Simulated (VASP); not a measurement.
A run of VASP 6.6.1 is set up as follows.

Contents of INCAR:

```
SYSTEM = AlCo
ALGO = Normal
EDIFF = 1E-6
ENCUT = 600
GGA = PE
GGA_COMPAT = .FALSE.
ISIF = 2
ISMEAR = 0
LASPH = .TRUE.
LCHARG = .FALSE.
LREAL = .FALSE.
LWAVE = .FALSE.
NBANDS = 13
NELM = 120
PREC = Accurate
SIGMA = 0.1
```

File KPOINTS:

```
k-points
0
G
  20 20 20
  0 0 0
```

POSCAR

```
AlCo
1.0
    2.8520730057      0.0000000000      0.0000000000
    0.0000000000      2.8520730057      0.0000000000
    0.0000000000      0.0000000000      2.8520730057
Al Co
1 1
Direct
    0.0000000000      0.0000000000      0.0000000000
    0.5000000000      0.5000000000      0.5000000000
```

Potentials or basis: VASP PAW PBE potentials, release 64 (Al, Co).

Run with:

```console
$ cat potpaw_PBE.64/Al/POTCAR potpaw_PBE.64/Co/POTCAR > POTCAR
$ mpirun -np 1 vasp_std > vasp.out
```

Question: What does it give for the band gap on the k mesh?

Answer: Zero (bands 6 and 7 overlap by 2.63 eV).

Question: What does it give for the pressure?

Answer: -0.1 GPa.

Caveat: the run has no spin polarisation. Spin polarisation is off, so any magnetic state and its effect on volume and gap are missing.

Run time: the PBE single point behind this (2 atoms in its input) took 49 s on one MPI rank of Intel Xeon 8481C. The host was shared, so the time is rough.
